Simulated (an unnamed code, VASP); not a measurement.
**Two plane-wave programs on ScPd**

```xyz
2
Lattice="3.2313 0.0000 0.0000 0.0000 3.2313 0.0000 0.0000 0.0000 3.2313" Properties=species:S:1:pos:R:3 pbc="T T T"
Sc    1.6157    1.6157    1.6157
Pd    0.0000    0.0000    0.0000
```

Alike in both runs: task relaxation of cell and atoms; functional LDA; k mesh 12 × 12 × 12; occupations fermi-dirac, width 0.15 eV; no spin polarisation.

|  | VASP | unnamed code |
| --- | --- | --- |
| version | VASP 6.6.1 | unnamed code |
| potentials or method | VASP PAW LDA potentials, release 64 (Sc_sv, Pd) | scalar-relativistic, plane waves, PAW |
| plane-wave cutoff (eV) | 600 | 420 |
| valence electrons in the cell | 21 | 29 |

```csv
,VASP,unnamed code,unnamed code less VASP
"gap on the k mesh at the Fermi level, each at its own relaxed structure (eV)",none,none,-
relaxed volume (Å³/atom),16.93,16.86,-0.065
relaxed length of the cell vector where the two differ most in proportion (Å),3.235,3.231,-0.0042
```

LDA's correlation is that of Perdew and Zunger in VASP and of Perdew and Wang (1992) in the unnamed code. A gap of «none» marks a metal or a gap that the smearing closes. VASP's potentials hold 21 valence electrons a cell and the unnamed code's 29, so a difference there can come from the potentials and not from the codes.

How long it took:

|  | VASP | unnamed code |
| --- | --- | --- |
| wall time | not given | 9.9 s |
| run on | 1 core | 1 thread |
| processor | Intel Xeon Platinum 8259CL (Skylake/Cascade Lake) | Arm Neoverse V2 |
| launch command | `mpirun -np 1 vasp_std > vasp.out` | `dft run input.yaml --threads 1 --pin off --max-ram 3072MiB --backend cpu --events-out ev --progress --plain --runs-dir out` |

Each time is that of a single run on a host shared with other jobs, which can slow it. The unnamed code's time covers its whole relaxation, of 4 steps. The unnamed code was a development build. These times show the scale of the cost.
